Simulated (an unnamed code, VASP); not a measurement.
**AgCl: VASP beside the unnamed code**

The input INCAR:

```
SYSTEM = AgCl
ALGO = Normal ; EDIFF = 1E-6
ENCUT = 520 ; GGA = PE
ISIF = 2 ; ISMEAR = 0
LASPH = .TRUE. ; LCHARG = .FALSE.
LREAL = .FALSE. ; LWAVE = .FALSE.
NBANDS = 16 ; NELM = 60
PREC = Accurate ; SIGMA = 0.05
```

The input KPOINTS:

```
k-points
0
G
  8 8 8
  0 0 0
```

Contents of POSCAR:

```
AgCl
1.0
    0.0000000000      2.8147472500      2.8147472500
    2.7731500000      0.0415972500      2.7731500000
    2.7731500000      2.7731500000      0.0415972500
Ag Cl
1 1
Direct
    0.5000000000      0.5000000000      0.5000000000
    0.0000000000      0.0000000000      0.0000000000
```

Input for the unnamed code:

```yaml
crystal:
  lattice:
    - [0.0, 2.81474725, 2.81474725]
    - [2.77315, 0.04159725, 2.77315]
    - [2.77315, 2.77315, 0.04159725]
  atoms:
    - { symbol: Ag, position: [0.5, 0.5, 0.5] }
    - { symbol: Cl, position: [0.0, 0.0, 0.0] }
basis:
  ecutwfc: 420
kpoints:
  mp_grid: { grid: [8, 8, 8] }
hamiltonian:
  xc: pbe
scf:
  occupations: { method: gaussian, width: 0.05 }
output:
  forces: true
  stress: true
  eigenvalues: true
```

Change from the starting cell: strain +0.0300 x Voigt [0, 0, 0, 1, 0, 0], atoms carried along.

Alike in both runs: task single point; functional PBE; k mesh 8 × 8 × 8; occupations gaussian, width 0.05 eV; no spin polarisation.

|  | VASP | unnamed code |
| --- | --- | --- |
| version | VASP 6.6.1 | unnamed code |
| potentials or method | VASP PAW PBE potentials, release 64 (Ag, Cl) | scalar-relativistic, plane waves, PAW |
| plane-wave cutoff (eV) | 520 | 420 |
| valence electrons in the cell | 18 | 26 |

The unnamed code gave:

| Quantity | Value |
| --- | --- |
| gap on the k mesh at the Fermi level (eV) | 0.88 |
| least direct gap on the mesh (eV) | 3.15 |
| pressure (GPa) | 1.6 |
| traceless stress, the component that is largest in VASP (GPa) | -0.16 |

Q: Estimate VASP's values.

A: gap on the k mesh at the Fermi level (eV): 0.88; least direct gap on the mesh (eV): 3.15; pressure (GPa): 1.5; traceless stress, the component that is largest in VASP (GPa): -0.16.

The functional is the same, so the differences come from potentials, cutoffs and numerics. VASP's potentials hold 18 valence electrons a cell and the unnamed code's 26, so a difference there can come from the potentials and not from the codes.

Time and hardware:

|  | VASP | unnamed code |
| --- | --- | --- |
| wall time | not given | 4 s |
| run on | 1 core | 1 thread |
| processor | Intel Xeon Platinum 8259CL (Skylake/Cascade Lake) | not recorded |
| launch command | `mpirun -np 1 vasp_std > vasp.out` | `dft run input.yaml --threads 1 --pin off --max-ram 1228MiB --backend cpu --events-out ev --progress --plain --runs-dir out` |

Each run was timed once on a host shared with other jobs, which can slow it. A time includes anything else that the run computed. The unnamed code was a development build.
